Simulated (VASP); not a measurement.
LiZnF3:

```
CELL_PARAMETERS angstrom
3.98170 0.00000 0.00000
0.00000 3.98170 0.00000
0.00000 0.00000 3.98170
ATOMIC_POSITIONS crystal
Li 0.50000 0.50000 0.50000
Zn 0.00000 0.00000 0.00000
F 0.50000 0.00000 0.50000
F 0.00000 0.50000 0.50000
F 0.50000 0.50000 0.00000
```

The cell was generated, and may not be a known phase.

| Property | Result |
| --- | --- |
| Program | VASP 6.6.1 |
| Task | relaxation of cell and atoms |
| Functional | PBE |
| Potentials or basis | VASP PAW PBE potentials, release 64 (Li_sv, Zn, F) |
| Cutoff | 750 eV |
| k mesh | 3 × 3 × 3 |
| Occupations | gaussian, width 0.15 eV |
| Spin | no spin polarisation |

At the start: pressure -13.2 GPa; volume 12.63 Å³/atom.

Task: How do energy, volume and symmetry change on relaxing?

Result: Over 4 steps the energy falls by 159.4 meV/atom and the volume is 9.60 Å³/atom (-24.0 %); space group Pm-3m (No. 221, to 0.1 Å) before and after.

Step by step:
| step | energy change (eV) | largest force (eV/Å) | pressure (GPa) | volume (Å³) |
| --- | --- | --- | --- | --- |
| 1 | 0.0000 | 0.0000 | -13.20 | 63.13 |
| 2 | -0.6288 | 0.0000 | -8.11 | 54.09 |
| 3 | -0.7922 | 0.0000 | -1.59 | 49.03 |
| 4 | -0.7968 | 0.0000 | 0.27 | 47.98 |

Final structure:
```
Li Zn F
1.0
     3.63370    0.00000    0.00000
     0.00000    3.63370    0.00000
     0.00000    0.00000    3.63370
Li Zn F
1 1 3
Direct
  0.50000 0.50000 0.50000
  0.00000 0.00000 0.00000
  0.50000 0.00000 0.50000
  0.00000 0.50000 0.50000
  0.50000 0.50000 0.00000
```

Caveat: the k points lie up to 0.58 Å⁻¹ apart in the final cell; the volume moved by over 15 % at a fixed basis, so the end points are rough.

The PBE cell relaxation behind this (5 atoms in its input) took 48 s (wall time) on one MPI rank of Intel Xeon 8481C. Launch command: `mpirun -np 1 vasp_std > vasp.out`. The host was shared with other jobs, which can slow a run.
